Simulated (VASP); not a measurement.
# Si10GeO24 (a cell with a defect) in VASP: a series of runs

Runs on Si10GeO24 (a cell with a defect). Level: LDA. Tasks: single point.

Everything below comes from runs of VASP 6.6.1. Logs are shortened: lines on timing, memory, paths and dates and some standing lists are left out, and cuts for length are marked.

## (1) The cell of the first run

The cell holds a defect, 35 atoms: a = 7.303 Å, b = 7.303 Å, c = 9.825 Å, α = 70.35°, β = 70.35°, γ = 71.26°.

## (2) Single point, LDA

INCAR reads:

```
PREC = Accurate
ENCUT = 520
EDIFF = 1E-6
ISMEAR = -1
SIGMA = 0.02
LREAL = Auto
LASPH = True
NELM = 100
ALGO = Normal
ISIF = 2
LWAVE = False
LCHARG = True
LELF = True
LVHAR = True
NBANDS = 122
NELECT = 200.0
```

KPOINTS reads:

```
Automatic mesh
0
Gamma
  2 2 2
```

POSCAR reads:

```
Si10GeO24
1.0
   -2.4561950000      4.2542550000      5.4038500000
    4.9123900000      0.0000000000      5.4038500000
    4.9123900000      8.5085090000      0.0000000000
Si Ge O
10 1 24
Direct
    0.0951170400      0.5826162427      0.9481168624
    0.1406861763      0.5875666435      0.4243869438
    0.4073879604      0.9167300296      0.5476417469
   -0.0166964880      0.0020663632      0.7461120530
    0.6013650692      0.0783238563      0.2117933527
    0.9725169166      0.3841271428      0.2658219020
    0.5396230843      0.4640443010      0.5086232847
    0.5251029963      0.0737383853      0.7682402349
    0.9100268455      0.4564572353      0.7608806364
    0.4965616383      0.5203072607      0.0066900285
    0.2570581595      0.9533679256      0.1365097034
    0.3233942584      0.4862116707      0.9545516564
    0.9373029858      0.5499701620      0.1099863779
    1.1103450720      0.1843923837      0.2233388865
    0.0101183079     -0.0135580777      0.0877053944
    0.4942123274      0.9643710900      0.1601464763
    0.5806909413      0.3122663021      0.1209735642
    0.3512223382      0.4546068392      0.4640049874
    0.9666872634      0.5805218560      0.5860863374
    0.9527118096      0.2221929342      0.7653585394
    0.1611130521     -0.0232726235      0.5929558272
    0.4741974645      0.9556688345      0.6747453714
    0.5377060007      0.3018835511      0.6679646878
    0.8400725962      0.9742632939      0.2172339428
    0.4996333767      0.0589298699      0.3907286470
    0.4980098394      0.6844254614      0.5370230143
    0.7468030854      0.4011673431      0.3857251887
    0.0889477194      0.4660638002      0.3387629631
    0.1688166781      0.8043565225      0.3309695980
    0.7662292254      0.9740533510      0.7588850746
    0.3632757554      0.0753389360      0.9239278352
    0.4069463541      0.7037721151      0.0788891965
    0.6836212154      0.5370329479      0.8526484518
    0.0580513315      0.4809266194      0.8398883791
    0.0670422194      0.8195625161      0.8725982781
```

Potentials or basis: VASP PAW LDA potentials, release 64 (Si, Ge_d, O).

Started as:

```
$ cat potpaw_LDA.64/Si/POTCAR potpaw_LDA.64/Ge_d/POTCAR potpaw_LDA.64/O/POTCAR > POTCAR
$ mpirun -np 1 vasp_std > vasp.out
```

OUTCAR:

```text
PREC = Accurate
   ENCUT = 520
   EDIFF = 1E-6
   ISMEAR = -1
   LREAL = Auto
   LASPH = True
   NELM = 100
   ISIF = 2
   NELECT = 200.0

 ion  position               nearest neighbor table
   1  0.095  0.583  0.948-  12 1.60  35 1.61  13 1.61  34 1.62   6 2.93  10 3.04   4 3.06   9 3.11

   2  0.141  0.588  0.424-  29 1.58  28 1.60  18 1.63  19 1.66   7 3.07   9 3.14
   3  0.407  0.917  0.548-  25 1.61  22 1.62  26 1.64  21 1.65   4 3.05   5 3.10
   4  0.983  0.002  0.746-  35 1.60  20 1.62  30 1.62  21 1.64   3 3.05   1 3.06
   5  0.601  0.078  0.212-  16 1.59  17 1.62  25 1.64  24 1.67   3 3.10
   6  0.973  0.384  0.266-  14 1.58  28 1.62  13 1.64  27 1.67   1 2.93
   7  0.540  0.464  0.509-  18 1.61  23 1.61  27 1.63  26 1.64   2 3.07   8 3.12
   8  0.525  0.074  0.768-  31 1.59  23 1.64  22 1.64  30 1.66   7 3.12
   9  0.910  0.456  0.761-  34 1.61  33 1.62  20 1.63  19 1.63   1 3.11   2 3.14
  10  0.497  0.520  0.007-  32 1.58  12 1.63  17 1.63  33 1.66   1 3.04
  11  0.257  0.953  0.137-  16 1.85  29 1.86  15 1.94  32 1.96  31 1.96  14 1.98
  12  0.323  0.486  0.955-   1 1.60  10 1.63
  13  0.937  0.550  0.110-   1 1.61   6 1.64
  14  0.110  0.184  0.223-   6 1.58  11 1.98
  15  0.010  0.986  0.088-  24 1.45  11 1.94
  16  0.494  0.964  0.160-   5 1.59  11 1.85
  17  0.581  0.312  0.121-   5 1.62  10 1.63
[... 16 lines left out ...]
  34  0.058  0.481  0.840-   9 1.61   1 1.62
  35  0.067  0.820  0.873-   4 1.60   1 1.61

  LATTYP: Found a base centered monoclinic cell.
 ALAT       =    11.8717293927
 B/A-ratio  =     0.7167034405
 C/A-ratio  =     0.8275778210
 COS(beta)  =    -0.4137889470

  Lattice vectors:

 A1 = (   2.4561950000,  -4.2542550000,  -5.4038500000)
 A2 = (  -4.9123900000,   0.0000000000,  -5.4038500000)
 A3 = (   4.9123900000,   8.5085090000,   0.0000000000)

Analysis of symmetry for initial positions (statically):
=====================================================================
 Subroutine PRICEL returns:
 Original cell was already a primitive cell.

 Routine SETGRP: Setting up the symmetry group for a
 base centered monoclinic supercell.

 Subroutine GETGRP returns: Found  1 space group operations
 (whereof  1 operations were pure point group operations)
 out of a pool of  4 trial point group operations.

The static configuration has the point symmetry C_1 .

Analysis of symmetry for dynamics (positions and initial velocities):
=====================================================================
 Subroutine PRICEL returns:
[... 162 lines left out ...]
   IBRION =     -1    ionic relax: 0-MD 1-quasi-New 2-CG
   NFREE  =      0    steps in history (QN), initial steepest desc. (CG)
   ISIF   =      2    stress and relaxation
   ISYM   =      2    0-nonsym 1-usesym 2-fastsym
   POTIM  = 0.5000    time-step for ionic-motion
   TEBEG  =    0.0;   TEEND  =   0.0 temperature during run
   PSTRESS=    0.0 pullay stress
   NELECT =     200.0000    total number of electrons
   NUPDOWN=      -1.0000    fix difference up-down
   EMIN   =  10.00;   EMAX   =-10.00  energy-range for DOS
   EFERMI =   0.00;   METHOD = LEGACY
   ISMEAR =    -1;   SIGMA  =   0.02  broadening in eV -4-tet -1-fermi 0-gaus
   EFERMI_NEDOS =   21; number of points for ismear=-14 and -15
   IALGO  =     38    algorithm
   IMIX   =      4    mixing-type and parameters
     AMIX     =   0.40;   BMIX     =  1.00
     AMIX_MAG =   1.60;   BMIX_MAG =  1.00
  volume/ion in A,a.u.               =      12.91        87.10
  Fermi-wavevector in a.u.,A,eV,Ry     =   1.247742  2.357891 21.182384  1.556861
  Thomas-Fermi vector in A             =   2.381861
   LORBIT       =      0    0 simple, 1 ext, 2 COOP (PROOUT), +10 PAW based schemes
   GGA     = CA    functional components
   LHFCALC =     F    Hartree Fock is set to
   AEXX    =    0.0000 exact exchange contribution
   IVDW    =     0    specifies the selected vdW correction
   LEPSILON=     F    determine dielectric tensor
   LRPA    =     F    only Hartree local field effects (RPA)
 non-spin polarized calculation
  energy-cutoff  :      520.00
  volume of cell :      451.73
 maximum number of plane-waves:     12194
   NGX = 27   NGY = 27   NGZ = 37

 number of electron     199.9999992 magnetization

 Free energy of the ion-electron system (eV)
  ---------------------------------------------------
  ext. energy  EPLUGINS =         0.00000000
  ---------------------------------------------------
  free energy    TOTEN  =      -283.28898326 eV

  energy without entropy =     -283.28898326  energy(sigma->0) =     -283.28898326

 E-fermi :   3.1184     XC(G=0):  -9.8154

 val. band max:        2.5484273294   @ k =   0.5000   0.5000   0.0000
 cond. band min:       5.5070451900   @ k =   0.0000   0.0000   0.0000
 fundamental gap:      2.9586178606
 Fermi energy:         3.1184151396

 k-point     1 :       0.0000    0.0000    0.0000
  band No.  band energies     occupation
      1     -22.2432      2.00000
      2     -22.2258      2.00000
      3     -22.0794      2.00000
      4     -22.0498      2.00000
      5     -22.0177      2.00000
      6     -18.8724      2.00000
[... 909 lines left out ...]
    111       9.3755      0.00000
    112       9.4835      0.00000
 [bands above 112 left out]

------------------------ aborting loop because EDIFF is reached ----------------------------------------

  FORCE on cell =-STRESS in cart. coord.  units (eV):
  Direction    XX          YY          ZZ          XY          YZ          ZX
  --------------------------------------------------------------------------------------
  -------------------------------------------------------------------------------------
  Total      -13.8237254     12.0821632     -2.3918693     -1.0290452      1.7968529     10.3944640
  in kB      -49.0293442     42.8524528     -8.4833703     -3.6497694      6.3729940     36.8666001
  external PRESSURE =      -4.8867539 kB  Pullay stress =       0.0000000 kB

 VOLUME and BASIS-vectors are now :
 -----------------------------------------------------------------------------
  energy-cutoff  :      520.00
  volume of cell :      451.73
      direct lattice vectors                 reciprocal lattice vectors
    -2.456195000  4.254255000  5.403850000    -0.101783447  0.058764701  0.092526622
     4.912390000  0.000000000  5.403850000     0.101783447 -0.058764701  0.092526627
     4.912390000  8.508509000  0.000000000     0.050891729  0.088147051 -0.046263316

 POSITION                                       TOTAL-FORCE (eV/Angst)
 -----------------------------------------------------------------------------------
      7.28593      8.47171      3.66237        -0.012644     -0.022686      0.012895
      4.62556      4.20941      3.93537        -0.001190     -0.007351     -0.043137
      6.19294      6.39275      7.15534        -0.012145      0.010589     -0.001839
      1.26016     10.53153      5.32479         0.029404     -0.001438      0.004872
     -0.05190      4.36041      3.67294         0.023073      0.035997      0.037923
      0.80411      6.39908      7.33110         0.068633      0.018682     -0.023192
[... 27 lines left out ...]
      6.34577      7.39316      2.91256         0.004667      0.008966      0.008117
      8.14788      7.70972      4.79108        -0.013407      0.018971     -0.009127
 -----------------------------------------------------------------------------------
    total drift:                               -0.002353      0.004810     -0.002117

  FREE ENERGIE OF THE ION-ELECTRON SYSTEM (eV)
  ---------------------------------------------------
  free  energy   TOTEN  =      -283.2889832639 eV

  energy  without entropy=     -283.2889832639  energy(sigma->0) =     -283.28898326
```

OSZICAR:

```text
N       E                     dE             d eps       ncg     rms          rms(c)
DAV:   1     0.184836958681E+04    0.18484E+04   -0.99328E+04  2496   0.191E+03
DAV:   2    -0.881376399847E+01   -0.18572E+04   -0.17411E+04  2376   0.591E+02
DAV:   3    -0.303637575879E+03   -0.29482E+03   -0.29074E+03  2146   0.182E+02
DAV:   4    -0.322723402890E+03   -0.19086E+02   -0.18972E+02  2376   0.532E+01
DAV:   5    -0.323326996021E+03   -0.60359E+00   -0.60270E+00  2488   0.898E+00    0.487E+01
DAV:   6    -0.284168940005E+03    0.39158E+02   -0.16743E+02  2632   0.646E+01    0.221E+01
DAV:   7    -0.283756096479E+03    0.41284E+00   -0.81224E+00  2432   0.826E+00    0.892E+00
DAV:   8    -0.283352327814E+03    0.40377E+00   -0.62270E-01  2368   0.324E+00    0.282E+00
DAV:   9    -0.283289825604E+03    0.62502E-01   -0.11284E-01  2480   0.152E+00    0.544E-01
DAV:  10    -0.283289827313E+03   -0.17082E-05   -0.22868E-02  2360   0.601E-01    0.404E-01
DAV:  11    -0.283289281464E+03    0.54585E-03   -0.35461E-03  2472   0.239E-01    0.197E-01
DAV:  12    -0.283289062881E+03    0.21858E-03   -0.72605E-04  2624   0.175E-01    0.427E-02
DAV:  13    -0.283289001682E+03    0.61199E-04   -0.50869E-04  2752   0.116E-01    0.321E-02
DAV:  14    -0.283288995894E+03    0.57883E-05   -0.14007E-04  2336   0.452E-02    0.230E-02
DAV:  15    -0.283288985259E+03    0.10635E-04   -0.20372E-05  2360   0.211E-02    0.139E-02
DAV:  16    -0.283288983234E+03    0.20249E-05   -0.74577E-06  2336   0.140E-02    0.440E-03
DAV:  17    -0.283288983264E+03   -0.29693E-07   -0.48889E-06  2024   0.102E-02
   1 F= -.28328898E+03 E0= -.28328898E+03  d E =-.218998E-12
```

Wall time 18 min (1 thread of Intel Xeon Platinum 8259CL at 2.50GHz (Skylake/Cascade Lake), shared host); peak memory 0.55 GiB.

Results:

- Free energy: -283.2890 eV
- Largest force: 0.316 eV/Å

Forces on the atoms (eV/Å):
```
Si  -0.013 -0.023  0.013
Si  -0.001 -0.007 -0.043
Si  -0.012  0.011 -0.002
Si   0.029 -0.001  0.005
Si   0.023  0.036  0.038
Si   0.069  0.019 -0.023
Si  -0.006  0.017  0.036
Si  -0.042 -0.005  0.003
Si  -0.010 -0.013 -0.015
Si  -0.057  0.008  0.013
Ge  -0.004 -0.026  0.018
O   -0.016  0.008  0.000
O    0.029 -0.010 -0.013
O   -0.093  0.001 -0.014
O   -0.218 -0.112  0.199
O   -0.033 -0.014 -0.017
O   -0.002 -0.003  0.007
O   -0.002 -0.015 -0.022
O    0.001 -0.017  0.009
O    0.005 -0.019  0.001
O   -0.006 -0.024 -0.009
O    0.006  0.014  0.006
O   -0.003  0.024 -0.006
O    0.194  0.106 -0.206
O   -0.008 -0.012  0.023
O   -0.005 -0.002  0.003
O   -0.012  0.000  0.010
O    0.003 -0.001 -0.006
O    0.036 -0.001  0.039
O   -0.003 -0.002 -0.010
O    0.060  0.028 -0.046
O    0.079  0.010  0.020
O    0.022 -0.004 -0.008
O    0.005  0.009  0.008
O   -0.013  0.019 -0.009
```

Levels at points of the mesh, in eV from the Fermi level:
```
           k point  band 96  band 97  band 98  band 99  band 100  band 101  band 102  band 103  band 104  band 105
(0.00, 0.00, 0.00)    -2.00    -1.89    -1.76    -1.65     -0.61      2.39      3.27      4.08      4.98      5.27
(0.50, 0.00, 0.00)    -2.16    -1.94    -1.76    -1.61     -0.58      2.57      3.90      4.08      4.35      5.20
(0.00, 0.50, 0.00)    -1.97    -1.88    -1.79    -1.59     -0.60      2.90      3.71      3.93      4.38      5.20
(0.50, 0.50, 0.00)    -2.05    -1.90    -1.76    -1.69     -0.57      2.68      4.03      4.26      4.75      4.87
(0.00, 0.00, 0.50)    -2.04    -1.93    -1.77    -1.65     -0.61      2.76      3.22      3.84      4.49      5.28
(0.50, 0.00, 0.50)    -2.15    -2.03    -1.76    -1.63     -0.59      2.56      3.80      4.11      4.58      5.03
(0.00, 0.50, 0.50)    -1.99    -1.88    -1.81    -1.58     -0.60      2.89      3.73      4.22      4.40      4.72
(0.50, 0.50, 0.50)    -2.05    -1.89    -1.76    -1.71     -0.58      2.63      3.97      4.11      4.83      5.17
```

Caveat: the k points lie up to 0.47 Å⁻¹ apart; the cell carries a net charge on a neutralising background, which shifts energy and pressure; the cell is charged against a uniform background, so pressure and absolute levels hang on convention.

(Part 1 of 2 ends here.)
